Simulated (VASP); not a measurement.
Input of a VASP 6.6.1 run:

INCAR

```
  PREC = Accurate
  ENCUT = 500
  EDIFF = 1E-6
  ISMEAR = 0
  SIGMA = 0.1
  LREAL = F
  LASPH = T
  NELM = 120
  ALGO = Normal
  ISIF = 2
  LWAVE = F
  LCHARG = T
  GGA = PE
  LELF = T
  LVHAR = T
  NBANDS = 18
  GGA_COMPAT = F
```

KPOINTS

```
regular mesh
0
Gamma
  6 6 4
```

POSCAR

```
SiB5
1.0
    4.0724094603     -0.0000000028      0.0000000000
   -2.0362047278      3.5268100486      0.0000000000
    0.0000000000      0.0000000000      3.5711299805
Si B
1 5
Direct
    0.0000000000      0.0000000000      0.5000000000
    0.3333333333      0.6666666667      0.2532668436
    0.3333333333      0.6666666667      0.7467331564
    0.6666666667      0.3333333333      0.7467331564
    0.6666666667      0.3333333333      0.2532668436
    0.0000000000      0.0000000000      0.0000000000
```

Potentials or basis: VASP PAW PBE potentials, release 64 (Si, B).

Launch:

```bash
$ cat potpaw_PBE.64/Si/POTCAR potpaw_PBE.64/B/POTCAR > POTCAR
$ mpirun -np 1 vasp_std > vasp.out
```

Estimate the band gap on the k mesh.

zero (an odd number of electrons rules out a gap without spin polarisation).

Predict the pressure.

-0.3 GPa.

Forces on the atoms (eV/Å):
```
Si   0.000  0.000  0.000
B    0.000  0.000  0.003
B    0.000  0.000 -0.003
B    0.000  0.000 -0.003
B    0.000  0.000  0.003
B    0.000  0.000  0.000
```

Caveat: the k points lie up to 0.44 Å⁻¹ apart, too coarse for converged energies and pressures of a metal; an odd number of electrons without spin polarisation forces a metal; a magnetic or distorted state may lie lower.

Cost: the PBE single point behind this (6 atoms in its input) needed 15 s on one MPI rank of Intel Xeon (Emerald Rapids). The host was shared with other jobs, which can slow a run.
